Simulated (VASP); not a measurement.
ZrSeS: single point with LDA

The system is ZrSeS.

```
Zr Se S
1.0
     3.75002    0.00000    0.00000
    -1.87501    3.24762    0.00000
     0.00000    0.00000    6.23482
Zr Se S
1 1 1
Direct
  0.66667 0.33333 0.01251
  0.33333 0.66667 0.75338
  0.00000 0.00000 0.23411
```

```json
{
 "Program": "VASP 6.6.1",
 "Task": "single point",
 "Functional": "LDA",
 "Potentials or basis": "VASP PAW LDA potentials, release 64 (Zr_sv, Se, S)",
 "Cutoff": "500 eV",
 "k mesh": "12 × 12 × 6",
 "Occupations": "gaussian, width 0.05 eV",
 "Spin": "no spin polarisation"
}
```

```yaml
Pressure: -4.3 GPa
Largest_force: 0.311 eV/Å
Band_gap_on_the_k_mesh: 0.58 eV (least direct gap 1.17 eV)
```

Forces on the atoms (eV/Å):
```
Zr   0.000  0.000  0.098
Se   0.000  0.000  0.213
S    0.000  0.000 -0.311
```

Stress tensor (GPa, compression positive):
```
-4.83  0.00  0.00
 0.00 -4.83  0.00
 0.00  0.00 -3.18
```

Levels at points of the mesh, in eV from the valence-band top:
```tsv
k point	band 9	band 10	band 11	band 12	band 13	band 14	band 15	band 16
(0.00, 0.00, 0.00)	-2.89	-0.22	0.00	0.00	1.17	1.17	1.86	4.60
(0.50, 0.00, 0.00)	-2.64	-2.63	-1.87	-1.17	0.75	2.72	2.99	5.15
(0.00, 0.00, 0.50)	-2.87	-1.86	-0.10	-0.10	1.15	1.15	2.19	4.89
(0.50, 0.00, 0.50)	-2.74	-2.45	-1.02	-0.98	0.58	2.71	2.97	4.80
```

Wall time 2.2 min on 1 thread of Intel(R) Xeon(R) Processor (Emerald Rapids), with other jobs on the host, peak memory 0.27 GiB.

Caveat: the cell stands under tension; semilocal functionals underestimate gaps, and a narrow one can read as zero. A k mesh can miss the band edges.
